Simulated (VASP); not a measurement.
# Ta (Im-3m) in VASP: notebook, part 2 of 2

VASP 6.6.1.

### Step 3. Single point, r2SCAN

This run uses another cell than the first one, of 17.25 Å³/atom.

File POSCAR:

```
Ta
1.0
   -1.6277724020      1.6277724020      1.6277724020
    1.6277724020     -1.6277724020      1.6277724020
    1.6277724020      1.6277724020     -1.6277724020
Ta
1
Direct
    0.0000000000      0.0000000000      0.0000000000
```

File INCAR.step1:

```
PREC = Accurate
ENCUT = 520
ISMEAR = -1
SIGMA = 0.08
LREAL = F
LASPH = T
NELM = 80
NBANDS = 12
GGA = PE
ALGO = Normal
EDIFF = 1E-4
LWAVE = T
LCHARG = F
```

File INCAR.step2:

```
PREC = Accurate
ENCUT = 520
EDIFF = 1E-7
ISMEAR = -1
SIGMA = 0.08
LREAL = F
LASPH = T
NELM = 80
ALGO = Normal
ISIF = 2
LWAVE = F
LCHARG = F
METAGGA = R2SCAN
LMIXTAU = T
NBANDS = 12
ISTART = 1
```

File KPOINTS:

```
regular mesh
0
Gamma
  24 24 24
```

Potentials or basis: VASP PAW PBE potentials, release 64 (Ta_pv).

Command:

```bash
$ cat potpaw_PBE.64/Ta_pv/POTCAR > POTCAR
$ cp INCAR.step1 INCAR
$ mpirun -np 1 vasp_std > vasp.out
$ cp INCAR.step2 INCAR
$ mpirun -np 1 vasp_std > vasp.out
```

OUTCAR:

```text
PREC = Accurate
   ENCUT = 520
   EDIFF = 1E-7
   ISMEAR = -1
   LREAL = F
   LASPH = T
   NELM = 80
   ISIF = 2
   METAGGA = R2SCAN
   ISTART = 1

 ion  position               nearest neighbor table
   1  0.000  0.000  0.000-

  LATTYP: Found a body centered cubic cell.
 ALAT       =     3.2555448040

  Lattice vectors:

 A1 = (  -1.6277724020,   1.6277724020,   1.6277724020)
 A2 = (   1.6277724020,  -1.6277724020,   1.6277724020)
 A3 = (   1.6277724020,   1.6277724020,  -1.6277724020)

Analysis of symmetry for initial positions (statically):
=====================================================================
 Subroutine PRICEL returns:
 Original cell was already a primitive cell.

 Routine SETGRP: Setting up the symmetry group for a
 body centered cubic supercell.

 Subroutine GETGRP returns: Found 48 space group operations
 (whereof 48 operations were pure point group operations)
 out of a pool of 48 trial point group operations.

The static configuration has the point symmetry O_h .

Analysis of symmetry for dynamics (positions and initial velocities):
=====================================================================
 Subroutine PRICEL returns:
 Original cell was already a primitive cell.

 Routine SETGRP: Setting up the symmetry group for a
 body centered cubic supercell.

 Subroutine GETGRP returns: Found 48 space group operations
 (whereof 48 operations were pure point group operations)
 out of a pool of 48 trial point group operations.

The dynamic configuration has the point symmetry O_h .

 Subroutine INISYM returns: Found 48 space group operations
 (whereof 48 operations are pure point group operations),
 and found     1 'primitive' translations

----------------------------------------------------------------------------------------
[... 114 lines left out ...]
  Thomas-Fermi vector in A             =   2.531142
   LORBIT       =      0    0 simple, 1 ext, 2 COOP (PROOUT), +10 PAW based schemes
   METAGGA = R2SCAN    functional components
   LHFCALC =     F    Hartree Fock is set to
   AEXX    =    0.0000 exact exchange contribution
   IVDW    =     0    specifies the selected vdW correction
   LEPSILON=     F    determine dielectric tensor
   LRPA    =     F    only Hartree local field effects (RPA)
 non-spin polarized calculation
  energy-cutoff  :      520.00
  volume of cell :       17.25
 maximum number of plane-waves:       478
 NGX is ok and might be reduce to    24

 number of electron      11.0000000 magnetization

 Free energy of the ion-electron system (eV)
  ---------------------------------------------------
  ext. energy  EPLUGINS =         0.00000000
  ---------------------------------------------------
  free energy    TOTEN  =       -48.56451656 eV

  energy without entropy =      -48.53947280  energy(sigma->0) =      -48.55199468

 E-fermi :   5.6755     XC(G=0): -14.0235

 val. band max:        5.6710426160   @ k =  -0.4583   0.4583   0.1250
 cond. band min:       5.6765156151   @ k =  -0.2083   0.2917   0.0833
 fundamental gap:      0.0054729991
 Fermi energy:         5.6754572607

 k-point     1 :       0.0000    0.0000    0.0000
  band No.  band energies     occupation
      1     -28.3615      2.00000
      2     -28.3615      2.00000
      3     -28.3615      2.00000
      4      -2.8139      2.00000
      5       6.5184      0.00005
      6       6.5184      0.00005
      7       6.5184      0.00005
      8      10.1613      0.00000
      9      10.1613      0.00000
     10      17.9958      0.00000
     11      21.6645      0.00000
     12      21.6645      0.00000
[... 331 lines left out ...]
 k-point    24 :       0.4583    0.0417    0.0000
  band No.  band energies     occupation
      1     -29.7682      2.00000
      2     -28.8173      2.00000
      3     -28.3831      2.00000
      4       0.9785      2.00000
      5       3.9961      2.00000
      6       7.1990      0.00000
      7      10.0367      0.00000
      8      11.2304      0.00000
      9      14.2081      0.00000
     10      17.9880      0.00000
     11      18.5575      0.00000
     12      18.7897      0.00000

 [... further k-points ...]

------------------------ aborting loop because EDIFF is reached ----------------------------------------

  FORCE on cell =-STRESS in cart. coord.  units (eV):
  Direction    XX          YY          ZZ          XY          YZ          ZX
  --------------------------------------------------------------------------------------
  -------------------------------------------------------------------------------------
  Total        1.1611251      1.1611251      1.1611251     -0.0000000     -0.0000000      0.0000000
  in kB      107.8322249    107.8322249    107.8322249     -0.0000000     -0.0000000      0.0000000
  external PRESSURE =     107.8322249 kB  Pullay stress =       0.0000000 kB

 VOLUME and BASIS-vectors are now :
 -----------------------------------------------------------------------------
  energy-cutoff  :      520.00
  volume of cell :       17.25
      direct lattice vectors                 reciprocal lattice vectors
    -1.627772402  1.627772402  1.627772402     0.000000000  0.307168250  0.307168250
     1.627772402 -1.627772402  1.627772402     0.307168250  0.000000000  0.307168250
     1.627772402  1.627772402 -1.627772402     0.307168250  0.307168250  0.000000000

 POSITION                                       TOTAL-FORCE (eV/Angst)
 -----------------------------------------------------------------------------------
      0.00000      0.00000      0.00000         0.000000      0.000000     -0.000000
 -----------------------------------------------------------------------------------
    total drift:                                0.000000      0.000000      0.000000

  FREE ENERGIE OF THE ION-ELECTRON SYSTEM (eV)
  ---------------------------------------------------
  free  energy   TOTEN  =       -48.5645165607 eV

  energy  without entropy=      -48.5394728002  energy(sigma->0) =      -48.55199468
```

Wall time 11 min (1 thread of AMD EPYC 7R43 (Zen 3), shared host); peak memory 0.18 GiB.

What came out:

| Item | Value |
| --- | --- |
| Free energy | -48.5645 eV |
| Pressure | 10.8 GPa |
| Band gap on the k mesh | zero (an odd number of electrons rules out a gap without spin polarisation) |

Caveat: the cell stands under pressure; the PAW data sets were made with another functional, which shifts forces and pressure a little; spin-orbit coupling is left out, which moves the levels of the heavy elements.

### Step 4. Single point, r2SCAN

This run uses another cell than the first one, of 17.47 Å³/atom.

File POSCAR:

```
Ta
1.0
   -1.6346851474      1.6346851474      1.6346851474
    1.6346851474     -1.6346851474      1.6346851474
    1.6346851474      1.6346851474     -1.6346851474
Ta
1
Direct
    0.0000000000      0.0000000000      0.0000000000
```

File INCAR.step1:

```
SYSTEM = Ta
ALGO = Normal
EDIFF = 1E-4
ENCUT = 520
GGA = PE
ISMEAR = -1
LASPH = .True.
LCHARG = .False.
LREAL = .False.
LWAVE = .True.
NBANDS = 12
NELM = 80
PREC = Accurate
SIGMA = 0.08
```

File INCAR.step2:

```
SYSTEM = Ta
ALGO = Normal
EDIFF = 1E-6
ENCUT = 520
ISIF = 2
ISMEAR = -1
ISTART = 1
LASPH = .True.
LCHARG = .False.
LMIXTAU = .True.
LREAL = .False.
LWAVE = .False.
METAGGA = R2SCAN
NBANDS = 12
NELM = 80
PREC = Accurate
SIGMA = 0.08
```

File KPOINTS:

```
k-points
0
Gamma
  24 24 24
  0 0 0
```

Command:

```bash
$ cat potpaw_PBE.64/Ta_pv/POTCAR > POTCAR
$ cp INCAR.step1 INCAR
$ mpirun -np 1 vasp_std > vasp.out
$ cp INCAR.step2 INCAR
$ mpirun -np 1 vasp_std > vasp.out
```

It took 11 min on 1 thread of AMD EPYC 7R43 (Zen 3), shared host; peak memory 0.17 GiB.

Results (log left out):

```
Free energy            : -48.5773 eV
Pressure               : 7.8 GPa
Band gap on the k mesh : zero (an odd number of electrons rules out a gap without spin polarisation)
```

Levels at points of the mesh, in eV from the Fermi level:
```
           k point  band 4  band 5  band 6  band 7  band 8  band 9
(0.00, 0.00, 0.00)   -8.44    0.84    0.84    0.84    4.44    4.44
(0.50, 0.00, 0.00)   -4.70   -1.66    1.62    4.34    5.44    8.40
(0.50, 0.50, 0.50)   -4.14   -4.14    7.37    7.37    7.37    9.32
```

Caveat: the cell stands under pressure; the PAW data sets were made with another functional, which shifts forces and pressure a little; spin-orbit coupling is left out, which moves the levels of the heavy elements.

### Step 5. Single point, r2SCAN

This run uses another cell than the first one, of 17.72 Å³/atom.

File POSCAR:

```
Ta
1.0
   -1.6422073672      1.6422073672      1.6422073672
    1.6422073672     -1.6422073672      1.6422073672
    1.6422073672      1.6422073672     -1.6422073672
Ta
1
Direct
    0.0000000000      0.0000000000      0.0000000000
```

File INCAR.step1:

```
SYSTEM = Ta
  ALGO = Normal
  EDIFF = 1E-4
  ENCUT = 520
  GGA = PE
  ISMEAR = -1
  LASPH = .TRUE.
  LCHARG = .FALSE.
  LREAL = .FALSE.
  LWAVE = .TRUE.
  NBANDS = 12
  NELM = 60
  PREC = Accurate
  SIGMA = 0.08
```

File INCAR.step2:

```
SYSTEM = Ta
  ALGO = Normal
  EDIFF = 1E-7
  ENCUT = 520
  ISIF = 2
  ISMEAR = -1
  ISTART = 1
  LASPH = .TRUE.
  LCHARG = .FALSE.
  LMIXTAU = .TRUE.
  LREAL = .FALSE.
  LWAVE = .FALSE.
  METAGGA = R2SCAN
  NBANDS = 12
  NELM = 60
  PREC = Accurate
  SIGMA = 0.08
```

File KPOINTS:

```
k-points
0
G
  24 24 24
  0 0 0
```

Command:

```bash
$ cat potpaw_PBE.64/Ta_pv/POTCAR > POTCAR
$ cp INCAR.step1 INCAR
$ mpirun -np 1 vasp_std > vasp.out
$ cp INCAR.step2 INCAR
$ mpirun -np 1 vasp_std > vasp.out
```

Wall time 9.6 min (1 thread of AMD EPYC 7R43 (Zen 3), shared host); peak memory 0.18 GiB.

The run converged. Its results:

| Quantity | Value |
| --- | --- |
| Free energy | -48.5868 eV |
| Pressure | 4.7 GPa |
| Band gap on the k mesh | zero (an odd number of electrons rules out a gap without spin polarisation) |

Levels at points of the mesh, in eV from the Fermi level:
```tsv
k point	band 3	band 4	band 5	band 6	band 7	band 8	band 9	band 10
(0.00, 0.00, 0.00)	-34.15	-8.39	0.84	0.84	0.84	4.39	4.39	12.19
(0.50, 0.00, 0.00)	-34.16	-4.64	-1.62	1.55	4.28	5.36	8.26	12.18
(0.50, 0.50, 0.50)	-35.05	-4.05	-4.05	7.25	7.25	7.25	9.18	9.18
```

Caveat: the cell stands under pressure; the PAW data sets were made with another functional, which shifts forces and pressure a little; spin-orbit coupling is left out, which moves the levels of the heavy elements.

### Step 6. Summary

```tsv
cell	gap on the mesh (eV)	pressure (GPa)
a = 2.800 Å, angles 109.5°, 1 atom	none	15.9
a = 2.819 Å, angles 109.5°, 1 atom	none	10.8
a = 2.831 Å, angles 109.5°, 1 atom	none	7.8
a = 2.844 Å, angles 109.5°, 1 atom	none	4.7
```

Alike in all rows: task single point; level r2SCAN; potentials or basis VASP PAW PBE potentials, release 64 (Ta_pv); no spin polarisation; k mesh 24 × 24 × 24; cutoff (eV) 520; smearing fermi-dirac 0.08 eV.

Caveats: the cell stands under pressure; the PAW data sets were made with another functional, which shifts forces and pressure a little; spin-orbit coupling is left out, which moves the levels of the heavy elements.

Absolute energies hang on the potentials; compare differences alone.
